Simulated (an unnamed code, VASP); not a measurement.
## Ge4P: VASP beside the unnamed code

```
Ge P
1.0
    -3.02592    3.02592    3.02592
     3.02592   -3.02592    3.02592
     3.02592    3.02592   -3.02592
Ge P
4 1
Direct
  0.46453 0.46453 0.46453
  0.00000 0.00000 0.53547
  0.00000 0.53547 0.00000
  0.53547 0.00000 0.00000
  0.00000 0.00000 0.00000
```

Alike in both runs: task relaxation of cell and atoms; functional PBE; k mesh 10 × 10 × 10; occupations gaussian, width 0.1 eV; no spin polarisation.

|  | VASP | unnamed code |
| --- | --- | --- |
| version | VASP 6.6.1 | unnamed code |
| potentials or method | VASP PAW PBE potentials, release 64 (Ge_d, P) | scalar-relativistic, plane waves, PAW |
| plane-wave cutoff (eV) | 600 | 420 |
| valence electrons in the cell | 61 | 61 |

```tsv
	VASP	unnamed code	unnamed code less VASP
gap on the k mesh at the Fermi level, each at its own relaxed structure (eV)	none	none	-
relaxed volume (Å³/atom)	21.42	21.43	+0.014
relaxed length of the cell vector where the two differ most in proportion (Å)	5.182	5.183	+0.0012
```

A gap of «none» marks a metal or a gap that the smearing closes.

How long it took:

- unnamed code: 178 s of wall time on 1 thread of an AMD EPYC (Zen 3), started by `dft run input.yaml --threads 1 --pin off --max-ram 2560MiB --backend cpu --events-out ev --progress --plain --runs-dir out`.

Each time is that of a single run on a shared host, so it is rough. The unnamed code's time covers its whole relaxation, of 6 steps. The unnamed code was a development build.
